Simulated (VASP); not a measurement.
A run of VASP 6.6.1:

The input INCAR:

```
SYSTEM = CaF3
  ALGO = Normal
  EDIFF = 1E-6
  ENCUT = 520
  GGA = PS
  ISIF = 2
  ISMEAR = -1
  LASPH = .TRUE.
  LCHARG = .FALSE.
  LREAL = .FALSE.
  LWAVE = .FALSE.
  NBANDS = 24
  NELM = 100
  PREC = Accurate
  SIGMA = 0.05
```

Contents of KPOINTS:

```
k-points
0
G
  10 10 10
  0 0 0
```

POSCAR

```
CaF3
1.0
   -1.8994070000      1.8994070000      3.2226830000
    1.8994070000     -1.8994070000      3.2226830000
    1.8994070000      1.8994070000     -3.2226830000
Ca F
1 3
Direct
    0.0000000000      0.0000000000      0.0000000000
    0.5000000000      0.5000000000      0.0000000000
    0.2500000000      0.7500000000      0.5000000000
    0.7500000000      0.2500000000      0.5000000000
```

Potentials or basis: VASP PAW PBE potentials, release 64 (Ca_sv, F).

Command:

```sh
$ cat potpaw_PBE.64/Ca_sv/POTCAR potpaw_PBE.64/F/POTCAR > POTCAR
$ mpirun -np 1 vasp_std > vasp.out
```

Hardware: 1 thread of Intel(R) Xeon(R) 6975P-C (Granite Rapids), on a shared host.

Q: Estimate the wall time of this run.

A: Run time: 44 s on 1 thread of Intel(R) Xeon(R) 6975P-C (Granite Rapids), on a shared host, peak memory 0.23 GiB. Counts: scf iterations 15, k points 102.
